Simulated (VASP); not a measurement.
# LaFePO (P4/nmm) in VASP: notebook

Runs on LaFePO. Level: PBEsol. Tasks: single point.

All numbers are computed with VASP 6.6.1; they aren't measurements. Logs are shortened: lines on timing, memory, paths and dates and some standing lists are left out, and cuts for length are marked.

### Step 1. The cell of the first run

It takes space group P4/nmm (No. 129, tetragonal). Conventional cell: a = 3.986 Å, b = 3.986 Å, c = 8.900 Å, α = 90.00°, β = 90.00°, γ = 90.00°. Within 3.1 Å of La (site symmetry 4mm) lie 4 O at 2.33 Å. Fe (site symmetry -4m2) has 4 P at 2.48 Å and 4 Fe at 2.82 Å within 3.3 Å. Within 3.4 Å of P (site symmetry 4mm) lie 4 Fe at 2.48 Å and 4 La at 3.33 Å. Within 3.1 Å of O (site symmetry -4m2) lie 4 La at 2.33 Å and 4 O at 2.82 Å.

### Step 2. Single point, PBEsol, collinear spin, ferromagnetic start

Input file INCAR:

```
PREC = Accurate ; ENCUT = 520
EDIFF = 1E-6 ; ISMEAR = -1
SIGMA = 0.1 ; LREAL = False
LASPH = True ; NELM = 150
ALGO = Normal ; ISIF = 2
LWAVE = False ; LCHARG = False
ISPIN = 2 ; MAGMOM = 0 0 3.5 3.5 0 0 0 0
LORBIT = 11 ; LMAXMIX = 6
GGA = PS ; NBANDS = 44
```

Input file KPOINTS:

```
regular mesh
0
Gamma
  7 7 3
```

Input file POSCAR:

```
LaFePO
1.0
    3.9858183260      0.0000000000      0.0000000000
    0.0000000000      3.9858183260      0.0000000000
    0.0000000000      0.0000000000      8.8995202060
La Fe P O
2 2 2 2
Direct
    0.5000000000      0.0000000000      0.1351500000
    0.0000000000      0.5000000000      0.8648500000
    0.0000000000      0.0000000000      0.5000000000
    0.5000000000      0.5000000000      0.5000000000
    0.5000000000      0.0000000000      0.6657500000
    0.0000000000      0.5000000000      0.3342500000
    0.0000000000      0.0000000000      0.0000000000
    0.5000000000      0.5000000000      0.0000000000
```

Potentials or basis: VASP PAW PBE potentials, release 64 (La, Fe, P, O).

Run with:

```console
cat potpaw_PBE.64/La/POTCAR potpaw_PBE.64/Fe/POTCAR potpaw_PBE.64/P/POTCAR potpaw_PBE.64/O/POTCAR > POTCAR
mpirun -np 1 vasp_std > vasp.out
```

OUTCAR:

```text
PREC = Accurate
   ENCUT = 520
   EDIFF = 1E-6
   ISMEAR = -1
   LREAL = False
   LASPH = True
   NELM = 150
   ISIF = 2
   ISPIN = 2
   LORBIT = 11
   GGA = PS

 ion  position               nearest neighbor table
   1  0.500  0.000  0.135-   7 2.33   8 2.33   8 2.33   7 2.33
   2  0.000  0.500  0.865-   7 2.33   8 2.33   7 2.33   8 2.33
   3  0.000  0.000  0.500-   5 2.48   6 2.48   6 2.48   5 2.48   4 2.82   4 2.82   4 2.82   4 2.82

   4  0.500  0.500  0.500-   5 2.48   6 2.48   5 2.48   6 2.48   3 2.82   3 2.82   3 2.82   3 2.82

   5  0.500  0.000  0.666-   3 2.48   4 2.48   4 2.48   3 2.48
   6  0.000  0.500  0.334-   3 2.48   4 2.48   3 2.48   4 2.48
   7  0.000  0.000  0.000-   1 2.33   2 2.33   2 2.33   1 2.33
   8  0.500  0.500  0.000-   1 2.33   2 2.33   1 2.33   2 2.33

  LATTYP: Found a simple tetragonal cell.
 ALAT       =     3.9858183260
 C/A-ratio  =     2.2327962486

  Lattice vectors:

 A1 = (   3.9858183260,   0.0000000000,   0.0000000000)
 A2 = (   0.0000000000,   3.9858183260,   0.0000000000)
 A3 = (   0.0000000000,   0.0000000000,   8.8995202060)

Analysis of symmetry for initial positions (statically):
=====================================================================
 Subroutine PRICEL returns:
 Original cell was already a primitive cell.

 Routine SETGRP: Setting up the symmetry group for a
 simple tetragonal supercell.

 Subroutine GETGRP returns: Found 16 space group operations
 (whereof  8 operations were pure point group operations)
 out of a pool of 16 trial point group operations.

The static configuration has the point symmetry D_2d.
 The point group associated with its full space group is D_4h.

Analysis of symmetry for dynamics (positions and initial velocities):
=====================================================================
 Subroutine PRICEL returns:
 Original cell was already a primitive cell.

 Routine SETGRP: Setting up the symmetry group for a
 simple tetragonal supercell.

 Subroutine GETGRP returns: Found 16 space group operations
 (whereof  8 operations were pure point group operations)
 out of a pool of 16 trial point group operations.

The dynamic configuration has the point symmetry D_2d.
 The point group associated with its full space group is D_4h.

Analysis of structural, dynamic, and magnetic symmetry:
[... 160 lines left out ...]
  ---------------------------------------------------
  ext. energy  EPLUGINS =         0.00000000
  ---------------------------------------------------
  free energy    TOTEN  =       -64.73852514 eV

  energy without entropy =      -64.53704671  energy(sigma->0) =      -64.63778592

 E-fermi :   6.7951     XC(G=0): -10.7749

 val. band max:        6.7926936264   @ k =   0.1429   0.0000   0.3333
 cond. band min:       6.8026474718   @ k =   0.1429   0.1429   0.3333
 fundamental gap:      0.0099538454
 Fermi energy:         6.7950745121

 spin component 1

 k-point     1 :       0.0000    0.0000    0.0000
  band No.  band energies     occupation
      1     -24.9982      1.00000
      2     -24.7054      1.00000
      3     -12.5480      1.00000
      4     -11.2218      1.00000
      5      -8.9532      1.00000
      6      -8.9532      1.00000
[... 889 lines left out ...]
     41      10.2331      0.00000
     42      10.2787      0.00000
 Fermi energy:         6.7950745121

 spin component 2

 k-point     1 :       0.0000    0.0000    0.0000
  band No.  band energies     occupation
      1     -24.9937      1.00000
      2     -24.7007      1.00000
      3     -12.5474      1.00000
      4     -11.2203      1.00000
      5      -8.9477      1.00000
      6      -8.9477      1.00000
[... 889 lines left out ...]
     41      10.3640      0.00000
     42      10.3820      0.00000
 [bands above 42 left out]

------------------------ aborting loop because EDIFF is reached ----------------------------------------

  FORCE on cell =-STRESS in cart. coord.  units (eV):
  Direction    XX          YY          ZZ          XY          YZ          ZX
  --------------------------------------------------------------------------------------
  -------------------------------------------------------------------------------------
  Total       -6.6133780     -6.6133780     -6.2639660      0.0000000      0.0000000      0.0000000
  in kB      -74.9432174    -74.9432174    -70.9836584      0.0000000      0.0000000      0.0000000
  external PRESSURE =     -73.6233644 kB  Pullay stress =       0.0000000 kB

 VOLUME and BASIS-vectors are now :
 -----------------------------------------------------------------------------
  energy-cutoff  :      520.00
  volume of cell :      141.38
      direct lattice vectors                 reciprocal lattice vectors
     3.985818326  0.000000000  0.000000000     0.250889508  0.000000000  0.000000000
     0.000000000  3.985818326  0.000000000     0.000000000  0.250889508  0.000000000
     0.000000000  0.000000000  8.899520206     0.000000000  0.000000000  0.112365608

 POSITION                                       TOTAL-FORCE (eV/Angst)
 -----------------------------------------------------------------------------------
      1.99291      0.00000      1.20277        -0.000000     -0.000000      0.937270
      0.00000      1.99291      7.69675         0.000000     -0.000000     -0.937270
      0.00000      0.00000      4.44976        -0.000000      0.000000      0.000000
      1.99291      1.99291      4.44976         0.000000     -0.000000      0.000000
      1.99291      0.00000      5.92486        -0.000000      0.000000     -1.859111
      0.00000      1.99291      2.97466        -0.000000     -0.000000      1.859111
      0.00000      0.00000      0.00000        -0.000000     -0.000000      0.000000
      1.99291      1.99291      0.00000        -0.000000      0.000000      0.000000
 -----------------------------------------------------------------------------------
    total drift:                                0.000000      0.000000      0.000000

  FREE ENERGIE OF THE ION-ELECTRON SYSTEM (eV)
  ---------------------------------------------------
  free  energy   TOTEN  =       -64.7385251362 eV

  energy  without entropy=      -64.5370467090  energy(sigma->0) =      -64.63778592

 total charge

# of ion       s       p       d       f       tot
--------------------------------------------------
    1        2.039   5.664   0.708   0.258   8.670
    2        2.039   5.664   0.708   0.258   8.670
    3        0.364   0.394   6.166   0.000   6.925
    4        0.364   0.394   6.166   0.000   6.925
    5        1.030   1.407   0.000   0.000   2.437
    6        1.030   1.407   0.000   0.000   2.437
    7        1.570   3.468   0.000   0.000   5.038
    8        1.570   3.468   0.000   0.000   5.038
--------------------------------------------------
tot         10.007  21.865  13.749   0.517  46.138

 magnetization (x)

# of ion       s       p       d       f       tot
--------------------------------------------------
    1        0.000  -0.001   0.002   0.005   0.007
    2        0.000  -0.001   0.002   0.005   0.007
    3        0.019   0.022   2.407   0.000   2.448
    4        0.019   0.022   2.407   0.000   2.448
    5        0.001  -0.040   0.000   0.000  -0.040
    6        0.001  -0.040   0.000   0.000  -0.040
    7        0.000   0.000   0.000   0.000   0.001
    8        0.000   0.000   0.000   0.000   0.001
--------------------------------------------------
tot          0.040  -0.038   4.819   0.011   4.832
```

OSZICAR:

```text
N       E                     dE             d eps       ncg     rms          rms(c)
DAV:   1     0.621400855775E+03    0.62140E+03   -0.22004E+04  3584   0.190E+03
DAV:   2     0.105980675325E+03   -0.51542E+03   -0.47243E+03  4056   0.373E+02
[... 19 lines left out ...]
DAV:  22    -0.647385366818E+02    0.79938E-05   -0.11632E-05  6256   0.247E-02    0.857E-02
DAV:  23    -0.647385317883E+02    0.48936E-05   -0.43486E-06  4880   0.132E-02    0.670E-02
DAV:  24    -0.647385287625E+02    0.30257E-05   -0.48416E-06  4744   0.157E-02    0.529E-02
DAV:  25    -0.647385270939E+02    0.16687E-05   -0.32967E-06  4136   0.132E-02    0.398E-02
DAV:  26    -0.647385259413E+02    0.11526E-05   -0.16012E-06  3592   0.106E-02    0.283E-02
DAV:  27    -0.647385251362E+02    0.80506E-06   -0.26446E-06  3896   0.109E-02
   1 F= -.64738525E+02 E0= -.64637786E+02  d E =-.201478E+00  mag=     4.9142
```

stdout:

```text
POSCAR found type information on POSCAR LaFeP O
 POSCAR found :  4 types and       8 ions
 scaLAPACK will be used
 -----------------------------------------------------------------------------
|                                                                             |
|                                                                             |
|     You enforced a specific xc type in the INCAR file but a different       |
|     I HOPE YOU KNOW WHAT YOU ARE DOING!                                     |
|                                                                             |
 -----------------------------------------------------------------------------

 LDA part: xc-table for (Slater+PW92), standard interpolation
 POSCAR, INCAR and KPOINTS ok, starting setup
 FFT: planning ... GRIDC
 FFT: planning ... GRID_SOFT
 FFT: planning ... GRID
 WAVECAR not read
 entering main loop
```

It took 11 min on 1 thread of Oxide Virtual Turin-like, shared host; peak memory 0.4 GiB.

What came out:

```yaml
Free_energy: -64.7385 eV
Pressure: -7.4 GPa
Largest_force: 1.859 eV/Å
Net_moment: 4.91 μB per cell
Site_moments: La +0.01; Fe +2.45; P -0.04; O +0.00 μB
Valence_electrons_inside_the_program's_atomic_spheres: La 8.67; Fe 6.92; P 2.44; O 5.04
```

Forces on the atoms (eV/Å):
```
La   0.000  0.000  0.937
La   0.000  0.000 -0.937
Fe   0.000  0.000  0.000
Fe   0.000  0.000  0.000
P    0.000  0.000 -1.859
P    0.000  0.000  1.859
O    0.000  0.000  0.000
O    0.000  0.000  0.000
```

Caveat: the cell stands under tension; the PAW data sets were made with another functional, which shifts forces and pressure a little; spin-orbit coupling is left out, which moves the levels of the heavy elements; the run started ferromagnetic, and an antiferromagnetic order may lie lower in energy. With open d or f shells a metallic result of PBEsol can be an artefact of self-interaction; +U or a hybrid may open a gap.

### Step 3. Single point, PBEsol, collinear spin, ferromagnetic start

This run uses another cell than the first one, of 18.05 Å³/atom.

Input file INCAR:

```
PREC     = Accurate       # precision mode
ENCUT    = 520            # plane-wave cutoff, eV
EDIFF    = 1E-7           # SCF threshold, eV
ISMEAR   = -1             # smearing method
SIGMA    = 0.1            # smearing width, eV
LREAL    = False          # projectors in reciprocal space
LASPH    = True           # aspherical terms in the spheres
NELM     = 150            # most SCF steps
ALGO     = Normal         # electronic algorithm
ISIF     = 2              # what is computed and relaxed
LWAVE    = False          # write WAVECAR
LCHARG   = True           # write CHGCAR
ISPIN    = 2              # spin polarisation
MAGMOM   = 0 0 3.5 3.5 0 0 0 0 # initial moments
LORBIT   = 11             # projections on sites
LMAXMIX  = 6              # l up to which the mixer works
GGA      = PS             # functional
LELF     = True           # ELF
LVHAR    = True         
NBANDS   = 44             # bands
```

KPOINTS is that of step 2.

Changes to POSCAR since step 2:

```diff
@@ -2,5 +2,5 @@
 1.0
-    3.9858183260      0.0000000000      0.0000000000
-    0.0000000000      3.9858183260      0.0000000000
-    0.0000000000      0.0000000000      8.8995202060
+    4.0138883940      0.0000000000      0.0000000000
+    0.0000000000      4.0138883940      0.0000000000
+    0.0000000000      0.0000000000      8.9621949484
 La Fe P O
```

Potentials or basis: VASP PAW PBE potentials, release 64 (La, Fe, P, O).

Run with:

```console
cat potpaw_PBE.64/La/POTCAR potpaw_PBE.64/Fe/POTCAR potpaw_PBE.64/P/POTCAR potpaw_PBE.64/O/POTCAR > POTCAR
mpirun -np 1 vasp_std > vasp.out
```

OUTCAR:

```text
PREC = Accurate
   ENCUT = 520
   EDIFF = 1E-7
   ISMEAR = -1
   LREAL = False
   LASPH = True
   NELM = 150
   ISIF = 2
   ISPIN = 2
   LORBIT = 11
   GGA = PS

 ion  position               nearest neighbor table
   1  0.500  0.000  0.135-   7 2.34   8 2.34   8 2.34   7 2.34
   2  0.000  0.500  0.865-   7 2.34   8 2.34   7 2.34   8 2.34
   3  0.000  0.000  0.500-   5 2.50   6 2.50   6 2.50   5 2.50   4 2.84   4 2.84   4 2.84   4 2.84

   4  0.500  0.500  0.500-   5 2.50   6 2.50   5 2.50   6 2.50   3 2.84   3 2.84   3 2.84   3 2.84
[... 2051 lines left out ...]
      2.00694      2.00694      4.48110        -0.000000      0.000000      0.000000
      2.00694      0.00000      5.96658         0.000000     -0.000000     -1.803004
      0.00000      2.00694      2.99561        -0.000000      0.000000      1.803004
      0.00000      0.00000      0.00000        -0.000000      0.000000      0.000000
      2.00694      2.00694      0.00000        -0.000000     -0.000000      0.000000
 -----------------------------------------------------------------------------------
    total drift:                                0.000000      0.000000      0.000000

  FREE ENERGIE OF THE ION-ELECTRON SYSTEM (eV)
  ---------------------------------------------------
  free  energy   TOTEN  =       -64.5885980380 eV

  energy  without entropy=      -64.3834881201  energy(sigma->0) =      -64.48604308

 total charge

# of ion       s       p       d       f       tot
--------------------------------------------------
    1        2.037   5.662   0.688   0.249   8.636
    2        2.037   5.662   0.688   0.249   8.636
    3        0.360   0.384   6.144   0.000   6.887
    4        0.360   0.384   6.144   0.000   6.887
    5        1.030   1.403   0.000   0.000   2.433
    6        1.030   1.403   0.000   0.000   2.433
    7        1.568   3.459   0.000   0.000   5.027
    8        1.568   3.459   0.000   0.000   5.027
--------------------------------------------------
tot          9.989  21.816  13.663   0.498  45.966

 magnetization (x)

# of ion       s       p       d       f       tot
--------------------------------------------------
    1        0.001  -0.000   0.003   0.006   0.010
    2        0.001  -0.000   0.003   0.006   0.010
    3        0.020   0.024   2.543   0.000   2.588
    4        0.020   0.024   2.543   0.000   2.588
    5        0.001  -0.027   0.000   0.000  -0.026
    6        0.001  -0.027   0.000   0.000  -0.026
    7        0.000   0.002   0.000   0.000   0.002
    8        0.000   0.002   0.000   0.000   0.002
--------------------------------------------------
tot          0.046  -0.004   5.092   0.013   5.147
```

stdout:

```text
POSCAR found type information on POSCAR LaFeP O
 POSCAR found :  4 types and       8 ions
 scaLAPACK will be used
 -----------------------------------------------------------------------------
|                                                                             |
|                                                                             |
|     You enforced a specific xc type in the INCAR file but a different       |
|     I HOPE YOU KNOW WHAT YOU ARE DOING!                                     |
|                                                                             |
 -----------------------------------------------------------------------------

 LDA part: xc-table for (Slater+PW92), standard interpolation
 POSCAR, INCAR and KPOINTS ok, starting setup
 FFT: planning ... GRIDC
 FFT: planning ... GRID_SOFT
 FFT: planning ... GRID
 WAVECAR not read
 entering main loop
```

Wall time 14 min (1 thread of Oxide Virtual Turin-like, shared host); peak memory 0.4 GiB.

Results:

- Free energy: -64.5886 eV
- Pressure: -8.8 GPa
- Largest force: 1.803 eV/Å
- Net moment: 5.28 μB per cell
- Site moments: La +0.01; Fe +2.59; P -0.03; O +0.00 μB
- Valence electrons inside the program's atomic spheres: La 8.64; Fe 6.89; P 2.43; O 5.03

Forces on the atoms (eV/Å):
```
La   0.000  0.000  0.599
La   0.000  0.000 -0.599
Fe   0.000  0.000  0.000
Fe   0.000  0.000  0.000
P    0.000  0.000 -1.803
P    0.000  0.000  1.803
O    0.000  0.000  0.000
O    0.000  0.000  0.000
```

Caveat: the cell stands under tension; the PAW data sets were made with another functional, which shifts forces and pressure a little; spin-orbit coupling is left out, which moves the levels of the heavy elements; the run started ferromagnetic, and an antiferromagnetic order may lie lower in energy. With open d or f shells a metallic result of PBEsol can be an artefact of self-interaction; +U or a hybrid may open a gap.
